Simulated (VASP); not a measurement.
# Ti2CO2 in VASP: single point with PBE

Aim: the single point of Ti2CO2 with PBE.

Program: VASP 6.6.1. These are calculated values, not measurements. Logs are shortened: lines on timing, memory, paths and dates and some standing lists are left out, and cuts for length are marked.

## (1) The cell of the first run

The cell holds a slab with vacuum, 5 atoms: a = 2.969 Å, b = 2.969 Å, c = 30.000 Å, α = 90.00°, β = 90.00°, γ = 120.00°.

## (2) Single point, PBE

Contents of INCAR:

```
  PREC = Accurate
  ENCUT = 520
  EDIFF = 1E-6
  ISMEAR = 0
  SIGMA = 0.04
  LREAL = F
  LASPH = T
  NELM = 120
  ALGO = Normal
  ISIF = 2
  LWAVE = F
  LCHARG = T
  LDIPOL = T
  IDIPOL = 3
  DIPOL = 0.5 0.5 0.323
  GGA = PE
  LELF = T
  LVHAR = T
  LVACPOTAV = T
  NBANDS = 28
  GGA_COMPAT = F
  NELMDL = -8
```

Contents of KPOINTS:

```
Automatic mesh
0
Gamma
  12 12 1
```

Contents of POSCAR:

```
Ti2CO2
1.0
    2.9692482694      0.0000000000      0.0000000000
   -1.4846241347      2.5714444314      0.0000000000
    0.0000000000      0.0000000000     30.0000000000
O Ti C
2 2 1
Direct
    0.6666666667      0.3333333333      0.2480906762
    0.3333333333      0.6666666667      0.3982379342
    0.3333333333      0.6666666667      0.2793102151
    0.6666666667      0.3333333333      0.3668465654
    0.0000000000      0.0000000000      0.3231282831
```

Potentials or basis: VASP PAW PBE potentials, release 64 (O, Ti_sv, C).

Launch:

```console
cat potpaw_PBE.64/O/POTCAR potpaw_PBE.64/Ti_sv/POTCAR potpaw_PBE.64/C/POTCAR > POTCAR
mpirun -np 1 vasp_std > vasp.out
```

OUTCAR:

```text
PREC = Accurate
   ENCUT = 520
   EDIFF = 1E-6
   ISMEAR = 0
   LREAL = F
   LASPH = T
   NELM = 120
   ISIF = 2
   GGA = PE
   NELMDL = -8

 ion  position               nearest neighbor table
   1  0.667  0.333  0.248-   3 1.95   3 1.95   3 1.95
   2  0.333  0.667  0.398-   4 1.96   4 1.96   4 1.96
   3  0.333  0.667  0.279-   1 1.95   1 1.95   1 1.95   5 2.16   5 2.16   5 2.16
   4  0.667  0.333  0.367-   2 1.96   2 1.96   2 1.96   5 2.16   5 2.16   5 2.16
   5  0.000  0.000  0.323-   4 2.16   4 2.16   4 2.16   3 2.16   3 2.16   3 2.16

  LATTYP: Found a hexagonal cell.
 ALAT       =     2.9692482694
 C/A-ratio  =    10.1035673942

  Lattice vectors:

 A1 = (   2.9692482694,   0.0000000000,   0.0000000000)
 A2 = (  -1.4846241347,   2.5714444314,   0.0000000000)
 A3 = (   0.0000000000,   0.0000000000,  30.0000000000)

Analysis of symmetry for initial positions (statically):
=====================================================================
 Subroutine PRICEL returns:
 Original cell was already a primitive cell.

 Routine SETGRP: Setting up the symmetry group for a
 hexagonal supercell.

 Subroutine GETGRP returns: Found  6 space group operations
 (whereof  6 operations were pure point group operations)
 out of a pool of 24 trial point group operations.

The static configuration has the point symmetry C_3v.

Analysis of symmetry for dynamics (positions and initial velocities):
=====================================================================
 Subroutine PRICEL returns:
 Original cell was already a primitive cell.

 Routine SETGRP: Setting up the symmetry group for a
 hexagonal supercell.

 Subroutine GETGRP returns: Found  6 space group operations
 (whereof  6 operations were pure point group operations)
 out of a pool of 24 trial point group operations.

The dynamic configuration has the point symmetry C_3v.

 Subroutine INISYM returns: Found  6 space group operations
 (whereof  6 operations are pure point group operations),
 and found     1 'primitive' translations

----------------------------------------------------------------------------------------

                                     Primitive cell

  volume of cell :     229.0577

  direct lattice vectors                    reciprocal lattice vectors
     2.969248269  0.000000000  0.000000000     0.336785580  0.194443245  0.000000000
    -1.484624135  2.571444431  0.000000000     0.000000000  0.388886490  0.000000000
     0.000000000  0.000000000 30.000000000     0.000000000  0.000000000  0.033333333

  length of vectors
     2.969248269  2.969248269 30.000000000     0.388886490  0.388886490  0.033333333

[... 90 lines left out ...]
   PSTRESS=    0.0 pullay stress
   NELECT =      40.0000    total number of electrons
   NUPDOWN=      -1.0000    fix difference up-down
   EMIN   =  10.00;   EMAX   =-10.00  energy-range for DOS
   EFERMI =   0.00;   METHOD = LEGACY
   ISMEAR =     0;   SIGMA  =   0.04  broadening in eV -4-tet -1-fermi 0-gaus
   EFERMI_NEDOS =   21; number of points for ismear=-14 and -15
   IALGO  =     38    algorithm
   IMIX   =      4    mixing-type and parameters
     AMIX     =   0.40;   BMIX     =  1.00
     AMIX_MAG =   1.60;   BMIX_MAG =  1.00
  volume/ion in A,a.u.               =      45.81       309.15
  Fermi-wavevector in a.u.,A,eV,Ry     =   0.915054  1.729201 11.392472  0.837323
  Thomas-Fermi vector in A             =   2.039751
   LORBIT       =      0    0 simple, 1 ext, 2 COOP (PROOUT), +10 PAW based schemes
   GGA     = PE    functional components
   LHFCALC =     F    Hartree Fock is set to
   AEXX    =    0.0000 exact exchange contribution
   IVDW    =     0    specifies the selected vdW correction
   LEPSILON=     F    determine dielectric tensor
   LRPA    =     F    only Hartree local field effects (RPA)
 non-spin polarized calculation
 Gauss-broadening in eV      SIGMA  =   0.04
  energy-cutoff  :      520.00
  volume of cell :      229.06
 maximum number of plane-waves:      6253
 NGX is ok and might be reduce to    24
   NGX = 11   NGY = 11   NGZ =111

 dipolmoment           0.000000      0.000000     -0.000276 electrons x Angstroem

 number of electron      40.0000005 magnetization

 dipolmoment           0.000000      0.000000      0.001996 electrons x Angstroem

 Free energy of the ion-electron system (eV)
  ---------------------------------------------------
  ext. energy  EPLUGINS =         0.00000000
  ---------------------------------------------------
  free energy    TOTEN  =       -44.96259112 eV

  energy without entropy =      -44.96257341  energy(sigma->0) =      -44.96258227

 E-fermi :  -2.7657     XC(G=0):  -3.0268

 val. band max:       -2.8414344076   @ k =   0.0000   0.0000   0.0000
 cond. band min:      -2.6860653681   @ k =   0.5000   0.0000   0.0000
 fundamental gap:      0.1553690395
 Fermi energy:        -2.7656595130

 k-point     1 :       0.0000    0.0000    0.0000
  band No.  band energies     occupation
      1     -60.5420      2.00000
      2     -60.5126      2.00000
      3     -36.9112      2.00000
      4     -36.7042      2.00000
      5     -36.5552      2.00000
      6     -36.5552      2.00000
[... 578 lines left out ...]
     27       1.4693      0.00000
     28       1.4834      0.00000

------------------------ aborting loop because EDIFF is reached ----------------------------------------

  FORCE on cell =-STRESS in cart. coord.  units (eV):
  Direction    XX          YY          ZZ          XY          YZ          ZX
  --------------------------------------------------------------------------------------
  -------------------------------------------------------------------------------------
  Total        3.7411006      3.7411006      0.0379243      0.0000000      0.0000000      0.0000000
  in kB       26.1676700     26.1676700      0.2652668      0.0000000      0.0000000      0.0000000
  external PRESSURE =      17.5335356 kB  Pullay stress =       0.0000000 kB

 VOLUME and BASIS-vectors are now :
 -----------------------------------------------------------------------------
  energy-cutoff  :      520.00
  volume of cell :      229.06
      direct lattice vectors                 reciprocal lattice vectors
     2.969248269  0.000000000  0.000000000     0.336785580  0.194443245  0.000000000
    -1.484624135  2.571444431  0.000000000     0.000000000  0.388886490  0.000000000
     0.000000000  0.000000000 30.000000000     0.000000000  0.000000000  0.033333333

 POSITION                                       TOTAL-FORCE (eV/Angst)
 -----------------------------------------------------------------------------------
      1.48462      0.85715      7.44272        -0.000000      0.000000     -0.046838
     -0.00000      1.71430     11.94714         0.000000      0.000000     -0.030670
     -0.00000      1.71430      8.37931        -0.000000      0.000000      0.028710
      1.48462      0.85715     11.00540         0.000000      0.000000      0.074085
      0.00000      0.00000      9.69385        -0.000000      0.000000     -0.025288
 -----------------------------------------------------------------------------------
    total drift:                               -0.000000     -0.000000      0.000883

  FREE ENERGIE OF THE ION-ELECTRON SYSTEM (eV)
  ---------------------------------------------------
  free  energy   TOTEN  =       -44.9625911213 eV

  energy  without entropy=      -44.9625734111  energy(sigma->0) =      -44.96258227

 vacuum level on the upper side and lower side of the slab         3.087         3.039
```

It took 3.8 min on 1 thread of Intel Xeon 8481C, shared host; peak memory 0.42 GiB.

Results:

* Free energy: -44.9626 eV
* Largest force: 0.074 eV/Å
* Band gap on the k mesh: 0.16 eV (least direct gap 0.67 eV)

Forces on the atoms (eV/Å):
```
O    0.000  0.000 -0.047
O    0.000  0.000 -0.031
Ti   0.000  0.000  0.029
Ti   0.000  0.000  0.074
C    0.000  0.000 -0.025
```
